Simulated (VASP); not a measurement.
# InP (F-43m) in VASP: further runs

Runs on InP. Level: r2SCAN. Tasks: single point.

Everything below comes from runs of VASP 6.6.1. Logs are shortened: lines on timing, memory, paths and dates and some standing lists are left out, and cuts for length are marked.

## 1. The cell of the first run

The structure is cubic, space group F-43m (No. 216). The conventional cell has a = 6.026 Å, b = 6.026 Å, c = 6.026 Å, α = 90.00°, β = 90.00°, γ = 90.00°. In (site symmetry -43m) has 4 P at 2.61 Å within 3.4 Å. P (site symmetry -43m) has 4 In at 2.61 Å within 3.4 Å.

## 2. Single point, r2SCAN, non-collinear spin, zero start, spin-orbit coupling (strain +2.0%)

The input, POSCAR:

```
InP
1.0
    0.0000000000      3.0128633875      3.0128633875
    3.0128633875      0.0000000000      3.0128633875
    3.0128633875      3.0128633875      0.0000000000
In P
1 1
Direct
    0.0000000000      0.0000000000      0.0000000000
    0.2500000000      0.2500000000      0.2500000000
```

The input, INCAR.step1:

```
SYSTEM = InP
ALGO     = Normal         ! electronic algorithm
EDIFF    = 1E-4           ! SCF threshold, eV
ENCUT    = 520            ! plane-wave cutoff, eV
GGA      = PE             ! functional
GGA_COMPAT= .FALSE.      
ISMEAR   = -1             ! smearing method
LASPH    = .TRUE.         ! aspherical terms in the spheres
LCHARG   = .FALSE.        ! write CHGCAR
LREAL    = .FALSE.        ! projectors in reciprocal space
LSORBIT  = .TRUE.         ! spin-orbit coupling
LWAVE    = .TRUE.         ! write WAVECAR
MAGMOM   = 0 0 0 0 0 0    ! initial moments
NBANDS   = 30             ! bands
NELM     = 150            ! most SCF steps
PREC     = Accurate       ! precision mode
SIGMA    = 0.02           ! smearing width, eV
```

The input, INCAR.step2:

```
SYSTEM = InP
ALGO     = Normal         ! electronic algorithm
EDIFF    = 1E-7           ! SCF threshold, eV
ENCUT    = 520            ! plane-wave cutoff, eV
GGA_COMPAT= .FALSE.      
ISIF     = 2              ! what is computed and relaxed
ISMEAR   = -1             ! smearing method
ISTART   = 1            
LASPH    = .TRUE.         ! aspherical terms in the spheres
LCHARG   = .FALSE.        ! write CHGCAR
LMIXTAU  = .TRUE.       
LORBIT   = 11             ! projections on sites
LORBMOM  = .TRUE.       
LREAL    = .FALSE.        ! projectors in reciprocal space
LSORBIT  = .TRUE.         ! spin-orbit coupling
LWAVE    = .FALSE.        ! write WAVECAR
MAGMOM   = 0 0 0 0 0 0    ! initial moments
METAGGA  = R2SCAN         ! meta-GGA
NBANDS   = 30             ! bands
NELM     = 150            ! most SCF steps
PREC     = Accurate       ! precision mode
SIGMA    = 0.02           ! smearing width, eV
```

The input, KPOINTS:

```
k-points
0
G
  8 8 8
  0 0 0
```

Potentials or basis: VASP PAW PBE potentials, release 64 (In_d, P).

Run with:

```sh
> cat potpaw_PBE.64/In_d/POTCAR potpaw_PBE.64/P/POTCAR > POTCAR
> cp INCAR.step1 INCAR
> mpirun -np 1 vasp_ncl > vasp.out
> cp INCAR.step2 INCAR
> mpirun -np 1 vasp_ncl > vasp.out
```

OUTCAR:

```text
SYSTEM = InP
   EDIFF = 1E-7
   ENCUT = 520
   ISIF = 2
   ISMEAR = -1
   ISTART = 1
   LASPH = .TRUE.
   LORBIT = 11
   LREAL = .FALSE.
   LSORBIT = .TRUE.
   METAGGA = R2SCAN
   NELM = 150
   PREC = Accurate

 ion  position               nearest neighbor table
   1  0.000  0.000  0.000-   2 2.61   2 2.61   2 2.61   2 2.61
   2  0.250  0.250  0.250-   1 2.61   1 2.61   1 2.61   1 2.61

  LATTYP: Found a face centered cubic cell.
 ALAT       =     6.0257267750

  Lattice vectors:

 A1 = (   0.0000000000,   3.0128633875,   3.0128633875)
 A2 = (   3.0128633875,   0.0000000000,   3.0128633875)
 A3 = (   3.0128633875,   3.0128633875,   0.0000000000)

Analysis of symmetry for initial positions (statically):
=====================================================================
 Subroutine PRICEL returns:
 Original cell was already a primitive cell.

 Routine SETGRP: Setting up the symmetry group for a
 face centered cubic supercell.

 Subroutine GETGRP returns: Found 24 space group operations
 (whereof 24 operations were pure point group operations)
 out of a pool of 48 trial point group operations.

The static configuration has the point symmetry T_d .

Analysis of symmetry for dynamics (positions and initial velocities):
=====================================================================
 Subroutine PRICEL returns:
 Original cell was already a primitive cell.

 Routine SETGRP: Setting up the symmetry group for a
 face centered cubic supercell.

 Subroutine GETGRP returns: Found 24 space group operations
 (whereof 24 operations were pure point group operations)
 out of a pool of 48 trial point group operations.

The dynamic configuration has the point symmetry T_d .

Analysis of structural, dynamic, and magnetic symmetry:
=====================================================================
 Subroutine PRICEL returns:
 Original cell was already a primitive cell.

 Routine SETGRP: Setting up the symmetry group for a
 face centered cubic supercell.

 Subroutine GETGRP returns: Found 24 space group operations
 (whereof 24 operations were pure point group operations)
 out of a pool of 48 trial point group operations.

The overall configuration has the point symmetry T_d .

 Subroutine INISYM returns: Found 24 space group operations
 (whereof 24 operations are pure point group operations),
 and found     1 'primitive' translations

----------------------------------------------------------------------------------------

                                     Primitive cell

  volume of cell :      54.6976

  direct lattice vectors                    reciprocal lattice vectors
     0.000000000  3.012863387  3.012863387    -0.165955085  0.165955085  0.165955085
     3.012863387  0.000000000  3.012863387     0.165955085 -0.165955085  0.165955085
     3.012863387  3.012863387  0.000000000     0.165955085  0.165955085 -0.165955085

  length of vectors
     4.260832264  4.260832264  4.260832264     0.287442639  0.287442639  0.287442639

  position of ions in fractional coordinates (direct lattice)
     0.000000000  0.000000000  0.000000000
     0.250000000  0.250000000  0.250000000

  ion indices of the primitive-cell ions
   primitive index   ion index
                 1           1
                 2           2

----------------------------------------------------------------------------------------

 KPOINTS: k-points

Automatic generation of k-mesh.
 Grid dimensions read from file:
 generate k-points for:    8    8    8

 Generating k-lattice:

  Cartesian coordinates                     Fractional coordinates (reciprocal lattice)
    -0.020744386  0.020744386  0.020744386     0.125000000  0.000000000  0.000000000
     0.020744386 -0.020744386  0.020744386     0.000000000  0.125000000  0.000000000
     0.020744386  0.020744386 -0.020744386     0.000000000  0.000000000  0.125000000

  Length of vectors
     0.035930330  0.035930330  0.035930330

  Shift w.r.t. Gamma in fractional coordinates (k-lattice)
     0.000000000  0.000000000  0.000000000

 Subroutine IBZKPT returns following result:
 ===========================================

 Found     43 irreducible k-points:

 Following reciprocal coordinates:
            Coordinates               Weight
  0.000000  0.000000  0.000000      1.000000
  0.125000  0.000000  0.000000      4.000000
 -0.125000  0.000000  0.000000      4.000000
[... 66 lines left out ...]
   LHFCALC =     F    Hartree Fock is set to
   AEXX    =    0.0000 exact exchange contribution
   IVDW    =     0    specifies the selected vdW correction
   LEPSILON=     F    determine dielectric tensor
   LRPA    =     F    only Hartree local field effects (RPA)
  energy-cutoff  :      520.00
  volume of cell :       54.70
 maximum number of plane-waves:      2960
   NGX = 15   NGY = 15   NGZ = 15

 number of electron      17.9999993 magnetization      -0.0000000     -0.0000000     -0.0000000

 number of electron      17.9999993 magnetization      -0.0000000     -0.0000000      0.0000000

 number of electron      17.9999993 magnetization      -0.0000000      0.0000000      0.0000000

 Free energy of the ion-electron system (eV)
  ---------------------------------------------------
  ext. energy  EPLUGINS =         0.00000000
  ---------------------------------------------------
  free energy    TOTEN  =       -32.29221936 eV

  energy without entropy =      -32.29221936  energy(sigma->0) =      -32.29221936

 E-fermi :   4.5016     XC(G=0):  -9.4972

 val. band max:        4.1669001473   @ k =   0.0000   0.0000   0.0000
 cond. band min:       4.8199690566   @ k =   0.0000   0.0000   0.0000
 fundamental gap:      0.6530689093
 Fermi energy:         4.5016419239

 k-point     1 :       0.0000    0.0000    0.0000
  band No.  band energies     occupation
      1     -10.8428      1.00000
      2     -10.8428      1.00000
      3     -10.8428      1.00000
      4     -10.8428      1.00000
      5     -10.0469      1.00000
      6     -10.0469      1.00000
[... 781 lines left out ...]
     29      15.2771      0.00000
     30      15.2912      0.00000

 [... further k-points ...]

------------------------ aborting loop because EDIFF is reached ----------------------------------------

  FORCE on cell =-STRESS in cart. coord.  units (eV):
  Direction    XX          YY          ZZ          XY          YZ          ZX
  --------------------------------------------------------------------------------------
  -------------------------------------------------------------------------------------
  Total       -1.2585691     -1.2585691     -1.2585691      0.0000000      0.0000000      0.0000000
  in kB      -36.8654321    -36.8654321    -36.8654321      0.0000000      0.0000000      0.0000000
  external PRESSURE =     -36.8654321 kB  Pullay stress =       0.0000000 kB

 VOLUME and BASIS-vectors are now :
 -----------------------------------------------------------------------------
  energy-cutoff  :      520.00
  volume of cell :       54.70
      direct lattice vectors                 reciprocal lattice vectors
     0.000000000  3.012863387  3.012863387    -0.165955085  0.165955085  0.165955085
     3.012863387  0.000000000  3.012863387     0.165955085 -0.165955085  0.165955085
     3.012863387  3.012863387  0.000000000     0.165955085  0.165955085 -0.165955085

 POSITION                                       TOTAL-FORCE (eV/Angst)
 -----------------------------------------------------------------------------------
      0.00000      0.00000      0.00000         0.000000      0.000000      0.000000
      1.50643      1.50643      1.50643        -0.000000     -0.000000     -0.000000
 -----------------------------------------------------------------------------------
    total drift:                               -0.000000     -0.000000     -0.000000

  FREE ENERGIE OF THE ION-ELECTRON SYSTEM (eV)
  ---------------------------------------------------
  free  energy   TOTEN  =       -32.2922193553 eV

  energy  without entropy=      -32.2922193550  energy(sigma->0) =      -32.29221936

 orbital moment (x)

 # of ion     p       d       tot
 ----------------------------------------
  1        -0.000   0.000  -0.000
  2         0.000   0.000   0.000
 ----------------------------------------
           -0.000   0.000  -0.000

 orbital moment (y)

 # of ion     p       d       tot
 ----------------------------------------
  1         0.000  -0.000   0.000
  2         0.000   0.000   0.000
 ----------------------------------------
            0.000  -0.000   0.000

 orbital moment (z)

 # of ion     p       d       tot
 ----------------------------------------
  1         0.000  -0.000  -0.000
  2         0.000   0.000   0.000
 ----------------------------------------
            0.000  -0.000  -0.000

 Spin-Orbit-Coupling matrix elements

 Ion:    1  E_soc:     -0.0655553
 l=   1
     0.0000000    -0.0046787    -0.0046787
    -0.0046787     0.0000000    -0.0046787
    -0.0046787    -0.0046787     0.0000000
 l=   2
     0.0000000    -0.0012759     0.0000000    -0.0012759    -0.0049713
    -0.0012759     0.0000000    -0.0037284    -0.0012759    -0.0012428
     0.0000000    -0.0037284     0.0000000    -0.0037284     0.0000000
    -0.0012759    -0.0012759    -0.0037284     0.0000000    -0.0012428
    -0.0049713    -0.0012428     0.0000000    -0.0012428     0.0000000
 l=   3
     0.0000000     0.0000000     0.0000000     0.0000000     0.0000000     0.0000000     0.0000000
     0.0000000     0.0000000     0.0000000     0.0000000     0.0000000     0.0000000     0.0000000
     0.0000000     0.0000000     0.0000000     0.0000000     0.0000000     0.0000000     0.0000000
     0.0000000     0.0000000     0.0000000     0.0000000     0.0000000     0.0000000     0.0000000
     0.0000000     0.0000000     0.0000000     0.0000000     0.0000000     0.0000000     0.0000000
     0.0000000     0.0000000     0.0000000     0.0000000     0.0000000     0.0000000     0.0000000
     0.0000000     0.0000000     0.0000000     0.0000000     0.0000000     0.0000000     0.0000000

 Ion:    2  E_soc:     -0.0010468
 l=   1
     0.0000000    -0.0001745    -0.0001745
    -0.0001745     0.0000000    -0.0001745
    -0.0001745    -0.0001745     0.0000000
 l=   2
     0.0000000     0.0000000     0.0000000     0.0000000     0.0000000
     0.0000000     0.0000000     0.0000000     0.0000000     0.0000000
     0.0000000     0.0000000     0.0000000     0.0000000     0.0000000
     0.0000000     0.0000000     0.0000000     0.0000000     0.0000000
     0.0000000     0.0000000     0.0000000     0.0000000     0.0000000
 l=   3
     0.0000000     0.0000000     0.0000000     0.0000000     0.0000000     0.0000000     0.0000000
     0.0000000     0.0000000     0.0000000     0.0000000     0.0000000     0.0000000     0.0000000
     0.0000000     0.0000000     0.0000000     0.0000000     0.0000000     0.0000000     0.0000000
     0.0000000     0.0000000     0.0000000     0.0000000     0.0000000     0.0000000     0.0000000
     0.0000000     0.0000000     0.0000000     0.0000000     0.0000000     0.0000000     0.0000000
     0.0000000     0.0000000     0.0000000     0.0000000     0.0000000     0.0000000     0.0000000
     0.0000000     0.0000000     0.0000000     0.0000000     0.0000000     0.0000000     0.0000000

 total charge

# of ion       s       p       d       tot
------------------------------------------
    1        0.813   0.720   9.892  11.425
    2        1.022   1.468   0.000   2.490
--------------------------------------------------
tot          1.836   2.188   9.892  13.916

 magnetization (x)

# of ion       s       p       d       tot
------------------------------------------
    1        0.000   0.000  -0.000   0.000
    2        0.000  -0.000   0.000  -0.000
--------------------------------------------------
tot          0.000   0.000  -0.000   0.000

 magnetization (y)

# of ion       s       p       d       tot
------------------------------------------
    1        0.000   0.000   0.000   0.000
    2        0.000   0.000   0.000   0.000
--------------------------------------------------
tot          0.000   0.000   0.000   0.000

 magnetization (z)

# of ion       s       p       d       tot
------------------------------------------
    1        0.000   0.000  -0.000   0.000
    2        0.000  -0.000   0.000  -0.000
--------------------------------------------------
tot          0.000  -0.000  -0.000  -0.000
```

Run time: 15 min. Hardware: 1 thread of Intel Xeon 8259CL, shared host; peak memory 0.42 GiB.

What came out:

```
Free energy                                           : -32.2922 eV
Pressure                                              : -3.7 GPa
Net moment                                            : 0.00 μB per cell
Valence electrons inside the program's atomic spheres : In 11.43; P 2.49
```

Moments on the atoms (μB; x, y, z):
```
In  0.00 0.00 0.00
P   0.00 0.00 0.00
```

Caveat: the cell differs from its parent crystal (strain +2.0%); the cell stands under tension; the PAW data sets were made with another functional, which shifts forces and pressure a little.

## 3. Single point, r2SCAN, non-collinear spin, zero start, spin-orbit coupling (strain +3.0%)

The input, POSCAR:

```
InP
1.0
    0.0000000000      3.0424012639      3.0424012639
    3.0424012639      0.0000000000      3.0424012639
    3.0424012639      3.0424012639      0.0000000000
In P
1 1
Direct
    0.0000000000      0.0000000000      0.0000000000
    0.2500000000      0.2500000000      0.2500000000
```

The input, INCAR.step1:

```
PREC = Accurate
ENCUT = 520
ISMEAR = -1
SIGMA = 0.02
LREAL = False
LASPH = True
NELM = 150
LNONCOLLINEAR = True
MAGMOM = 0 0 0 0 0 0
LSORBIT = True
GGA_COMPAT = False
NBANDS = 30
GGA = PE
ALGO = Normal
EDIFF = 1E-4
LWAVE = True
LCHARG = False
```

The input, INCAR.step2:

```
PREC = Accurate
ENCUT = 520
EDIFF = 1E-6
ISMEAR = -1
SIGMA = 0.02
LREAL = False
LASPH = True
NELM = 150
ALGO = Normal
ISIF = 2
LWAVE = False
LCHARG = True
LNONCOLLINEAR = True
MAGMOM = 0 0 0 0 0 0
LORBIT = 11
LSORBIT = True
GGA_COMPAT = False
LORBMOM = True
METAGGA = R2SCAN
LMIXTAU = True
LVHAR = True
NBANDS = 30
ISTART = 1
```

The input, KPOINTS:

```
Automatic mesh
0
Gamma
  8 8 8
```

Potentials or basis: VASP PAW PBE potentials, release 64 (In_d, P).

Run with:

```sh
> cat potpaw_PBE.64/In_d/POTCAR potpaw_PBE.64/P/POTCAR > POTCAR
> cp INCAR.step1 INCAR
> mpirun -np 1 vasp_ncl > vasp.out
> cp INCAR.step2 INCAR
> mpirun -np 1 vasp_ncl > vasp.out
```

OUTCAR:

```text
PREC = Accurate
   ENCUT = 520
   EDIFF = 1E-6
   ISMEAR = -1
   LREAL = False
   LASPH = True
   NELM = 150
   ISIF = 2
   LNONCOLLINEAR = True
   LORBIT = 11
   LSORBIT = True
   METAGGA = R2SCAN
   ISTART = 1

 ion  position               nearest neighbor table
   1  0.000  0.000  0.000-   2 2.63   2 2.63   2 2.63   2 2.63
   2  0.250  0.250  0.250-   1 2.63   1 2.63   1 2.63   1 2.63

  LATTYP: Found a face centered cubic cell.
 ALAT       =     6.0848025278

  Lattice vectors:

 A1 = (   0.0000000000,   3.0424012639,   3.0424012639)
 A2 = (   3.0424012639,   0.0000000000,   3.0424012639)
 A3 = (   3.0424012639,   3.0424012639,   0.0000000000)
[... 1081 lines left out ...]
     0.0000000     0.0000000     0.0000000     0.0000000     0.0000000
 l=   3
     0.0000000     0.0000000     0.0000000     0.0000000     0.0000000     0.0000000     0.0000000
     0.0000000     0.0000000     0.0000000     0.0000000     0.0000000     0.0000000     0.0000000
     0.0000000     0.0000000     0.0000000     0.0000000     0.0000000     0.0000000     0.0000000
     0.0000000     0.0000000     0.0000000     0.0000000     0.0000000     0.0000000     0.0000000
     0.0000000     0.0000000     0.0000000     0.0000000     0.0000000     0.0000000     0.0000000
     0.0000000     0.0000000     0.0000000     0.0000000     0.0000000     0.0000000     0.0000000
     0.0000000     0.0000000     0.0000000     0.0000000     0.0000000     0.0000000     0.0000000

 total charge

# of ion       s       p       d       tot
------------------------------------------
    1        0.813   0.692   9.888  11.393
    2        1.025   1.451   0.000   2.476
--------------------------------------------------
tot          1.838   2.144   9.888  13.870

 magnetization (x)

# of ion       s       p       d       tot
------------------------------------------
    1       -0.000  -0.000  -0.000  -0.000
    2        0.000   0.000   0.000   0.000
--------------------------------------------------
tot          0.000   0.000  -0.000   0.000

 magnetization (y)

# of ion       s       p       d       tot
------------------------------------------
    1       -0.000   0.000   0.000  -0.000
    2        0.000   0.000   0.000   0.000
--------------------------------------------------
tot         -0.000   0.000   0.000   0.000

 magnetization (z)

# of ion       s       p       d       tot
------------------------------------------
    1       -0.000   0.000  -0.000   0.000
    2        0.000  -0.000   0.000  -0.000
--------------------------------------------------
tot          0.000  -0.000  -0.000  -0.000
```

OSZICAR.step1:

```text
N       E                     dE             d eps       ncg     rms          rms(c)
DAV:   1     0.155248725652E+03    0.15525E+03   -0.79220E+03  2580   0.131E+03
DAV:   2     0.802366506179E+01   -0.14723E+03   -0.14050E+03  2612   0.352E+02
DAV:   3    -0.803477810030E+01   -0.16058E+02   -0.15795E+02  3236   0.125E+02
DAV:   4    -0.874181163043E+01   -0.70703E+00   -0.70529E+00  3062   0.265E+01
DAV:   5    -0.878144285038E+01   -0.39631E-01   -0.39625E-01  3994   0.591E+00    0.483E+00
DAV:   6    -0.841553979646E+01    0.36590E+00   -0.51685E-01  3724   0.124E+01    0.278E+00
DAV:   7    -0.840343135959E+01    0.12108E-01   -0.21260E-01  3814   0.297E+00    0.127E+00
DAV:   8    -0.840343575812E+01   -0.43985E-05   -0.14895E-02  3708   0.168E+00    0.625E-01
DAV:   9    -0.840399846615E+01   -0.56271E-03   -0.18171E-03  3392   0.378E-01    0.183E-01
DAV:  10    -0.840409678480E+01   -0.98319E-04   -0.88541E-04  3710   0.454E-01
   1 F= -.84040968E+01 E0= -.84040462E+01  d E =-.101252E-03  mag=     0.0000    -0.0000    -0.0000
```

It took 14 min on 1 thread of Intel Xeon 8259CL, shared host; peak memory 0.42 GiB.

Results:

- Free energy: -32.2481 eV
- Pressure: -5.1 GPa
- Net moment: 0.00 μB per cell
- Valence electrons inside the program's atomic spheres: In 11.39; P 2.48

Moments on the atoms (μB; x, y, z):
```
In  0.00 0.00 0.00
P   0.00 0.00 0.00
```

Caveat: the cell differs from its parent crystal (strain +3.0%); the cell stands under tension; the PAW data sets were made with another functional, which shifts forces and pressure a little.
